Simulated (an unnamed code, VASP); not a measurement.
## Two plane-wave programs on NbAs

The input INCAR:

```
SYSTEM = NbAs
  PREC = Accurate
  ENCUT = 520
  EDIFF = 1E-6
  ISMEAR = -1
  SIGMA = 0.05
  LREAL = .False.
  LASPH = .True.
  NELM = 150
  ALGO = Fast
  ISIF = 2
  LWAVE = .False.
  LCHARG = .False.
  LMAXMIX = 4
  LDAU = .True.
  LDAUTYPE = 2
  LDAUL = 2 -1
  LDAUU = 1 0
  LDAUJ = 0 0
  LDAUPRINT = 1
  GGA = PS
  NBANDS = 26
```

The input KPOINTS:

```
Automatic mesh
0
Gamma
  11 11 11
  0 0 0
```

POSCAR

```
NbAs
1.0
   -1.7258500000      1.7258500000      5.8400000000
    1.7258500000     -1.7258500000      5.8400000000
    1.7258500000      1.7258500000     -5.8400000000
Nb As
2 2
Direct
    0.5000000000      0.0000000000      0.5000000000
    0.7500000000      0.7500000000      0.0000000000
    0.9160000000      0.4160000000      0.5000000000
    0.1660000000      0.1660000000      0.0000000000
```

The input input.yaml:

```yaml
crystal:
  lattice:
    - [-1.72585, 1.72585, 5.84]
    - [1.72585, -1.72585, 5.84]
    - [1.72585, 1.72585, -5.84]
  atoms:
    - { symbol: Nb, position: [0.5, 0.0, 0.5] }
    - { symbol: Nb, position: [0.75, 0.75, 0.0] }
    - { symbol: As, position: [0.916, 0.416, 0.5] }
    - { symbol: As, position: [0.166, 0.166, 0.0] }
hamiltonian:
  xc: pbesol
  pseudopotentials: { kind: paw }
  hubbard: { sites: [{ species: Nb, l: d, u_eff: 1.0 }] }
kpoints:
  mp_grid: { grid: [11, 11, 11] }
scf:
  occupations: { method: fermi_dirac, width: 0.05 }
  n_extra_bands: 10
output:
  forces: true
  stress: true
  eigenvalues: true
  dos: { projected: true, de: 0.05, nscf_kmesh: { grid: [17, 17, 17] } }
```

Alike in both runs: functional PBEsol; k mesh 11 × 11 × 11; occupations fermi-dirac, width 0.05 eV; no spin polarisation; Hubbard terms Nb d U = 1.0 eV.

|  | VASP | unnamed code |
| --- | --- | --- |
| version | VASP 6.6.1 | unnamed code |
| potentials or method | VASP PAW PBE potentials, release 64 (Nb_sv, As) | unnamed-code PAW |
| plane-wave cutoff (eV) | 520 | 420 |
| valence electrons in the cell | 36 | 56 |
| task | single point | projected density of states |

VASP gave:

| Item | Value |
| --- | --- |
| gap on the k mesh at the Fermi level (eV) | none |
| pressure (GPa) | -1.0 |
| traceless stress, the component that is largest in VASP (GPa) | 0.58 |
| rms of the force components (eV/Å) | 0.169 |

Problem. What did the unnamed code give for the same quantities?

Solution. gap on the k mesh at the Fermi level (eV): none; pressure (GPa): -2.0; traceless stress, the component that is largest in VASP (GPa): 0.71; rms of the force components (eV/Å): 0.165.

VASP's potentials were made for PBE, not for PBEsol. The programs project onto different local orbitals, so the same U acts differently, and such runs can settle in different states. Atom by atom the forces differ by 0.004 eV/Å (rms over components). A gap of «none» marks a metal or a gap that the smearing closes. VASP's potentials hold 36 valence electrons a cell and the unnamed code's 56, so a difference there can come from the potentials and not from the codes.

Cost of the runs:

- unnamed code: 69 s of wall time on 2 threads of an Intel Xeon Platinum 8259CL (Skylake/Cascade Lake), started by `dft run input.yaml --threads 2 --pin off --max-ram 5632MiB --backend cpu --events-out ev --progress --plain --runs-dir out`.

Each run was timed once on a shared host, so it is rough. A time includes anything else that the run computed. The unnamed code was a development build. These times show the scale of the cost.
